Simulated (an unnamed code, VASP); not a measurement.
ZrS: VASP beside the unnamed code

File INCAR:

```
PREC = Accurate
ENCUT = 520
EDIFF = 1E-6
ISMEAR = -1
SIGMA = 0.05
LREAL = False
LASPH = True
NELM = 80
ALGO = Normal
ISIF = 2
LWAVE = False
LCHARG = False
GGA = PS
NBANDS = 16
```

Contents of KPOINTS:

```
Automatic mesh
0
Gamma
  9 9 9
```

File POSCAR:

```
ZrS
1.0
    0.0000000000      2.5714135354      2.5714135354
    2.5714135354      0.0000000000      2.5714135354
    2.5714135354      2.5714135354      0.0000000000
Zr S
1 1
Direct
    0.0000000000      0.0000000000      0.0000000000
    0.5000000000      0.5000000000      0.5000000000
```

File input.yaml:

```yaml
crystal:
  lattice:
    - [0.0, 2.5714135354, 2.5714135354]
    - [2.5714135354, 0.0, 2.5714135354]
    - [2.5714135354, 2.5714135354, 0.0]
  atoms:
    - { symbol: Zr, position: [0.0, 0.0, 0.0] }
    - { symbol: S, position: [0.5, 0.5, 0.5] }
kpoints:
  mp_grid: { grid: [9, 9, 9] }
scf:
  occupations: { method: fermi_dirac, width: 0.05 }
hamiltonian:
  xc: pbesol
  pseudopotentials: { kind: all_electron, lapw: { basis_error: 0.0005 } }
output:
  forces: true
  stress: true
  eigenvalues: true
```

Change from the starting cell: volume scaled by 0.94.

Alike in both runs: task single point; functional PBEsol; k mesh 9 × 9 × 9; occupations fermi-dirac, width 0.05 eV; no spin polarisation.

```csv
,VASP,unnamed code
version,VASP 6.6.1,unnamed code
potentials or method,"VASP PAW PBE potentials, release 64 (Zr_sv, S), cutoff 520 eV","all-electron LAPW, scalar-relativistic"
```

VASP gave:

- gap on the k mesh at the Fermi level (eV): none
- pressure (GPa): 2.3

Q: Estimate the unnamed code's values.

A: gap on the k mesh at the Fermi level (eV): none; pressure (GPa): 2.0.

VASP's potentials were made for PBE, not for PBEsol. A gap of «none» marks a metal or a gap that the smearing closes. The unnamed code ran all-electron here, and VASP with PAW potentials.

Run times:

|  | VASP | unnamed code |
| --- | --- | --- |
| wall time | not given | 6.4 s |
| run on | 1 core | 1 thread |
| processor | Intel Xeon 8259CL | Intel Xeon Platinum 8375C (Ice Lake) |
| launch command | `mpirun -np 1 vasp_std > vasp.out` | `dft run input.yaml --threads 1 --pin off --max-ram 3072MiB --backend cpu --events-out ev --progress --plain --runs-dir out` |

Each run was timed once on a shared host, so it is rough. A time includes anything else that the run computed. The unnamed code was a development build. These times show the scale of the cost.
